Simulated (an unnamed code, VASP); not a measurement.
## One calculation of Sc3Al, two programs

```
Sc Al
1.0
     2.92775    0.00000    0.00000
     0.00000    4.14047    0.00000
     0.00000    0.00000    5.85550
Sc Al
3 1
Direct
  0.00000 0.00000 0.75000
  0.00000 0.00000 0.25000
  0.50000 0.50000 0.50000
  0.50000 0.50000 0.00000
```

Alike in both runs: task single point; functional PBE; k mesh 6 × 4 × 4; occupations gaussian, width 0.1 eV; no spin polarisation.

|  | VASP | unnamed code |
| --- | --- | --- |
| version | VASP 6.6.1 | unnamed code |
| potentials or method | VASP PAW PBE potentials, release 64 (Sc_sv, Al), cutoff 520 eV | scalar-relativistic, plane waves, PAW |
| valence electrons in the cell | 36 | 36 |

The unnamed code gave:

| Property | Result |
| --- | --- |
| gap on the k mesh at the Fermi level (eV) | none |
| pressure (GPa) | 18.9 |
| traceless stress, the component that is largest in VASP (GPa) | -1.25 |
| rms of the force components (eV/Å) | 0.303 |

Question: Estimate VASP's values.

Answer: gap on the k mesh at the Fermi level (eV): none; pressure (GPa): 19.0; traceless stress, the component that is largest in VASP (GPa): -1.23; rms of the force components (eV/Å): 0.306.

Atom by atom the forces differ by 0.002 eV/Å (rms over components). A gap of «none» marks a metal or a gap that the smearing closes. The functional is the same, so the differences come from potentials, cutoffs and numerics.

The k mesh is coarse, so the values compare programs but aren't converged.

Cost of the runs:

|  | VASP | unnamed code |
| --- | --- | --- |
| wall time | not given | 8 s |
| run on | 1 core | 1 thread |
| processor | Intel Xeon Platinum 8259CL (Skylake/Cascade Lake) | Intel Xeon at 2.5 GHz (Skylake/Cascade Lake) |
| launch command | `mpirun -np 1 vasp_std > vasp.out` | `dft run input.yaml --threads 1 --pin off --max-ram 2560MiB --backend cpu --events-out ev --progress --plain --runs-dir out` |

Each run was timed once on a shared host, so it is rough. A time includes anything else that the run computed. The unnamed code was a development build.
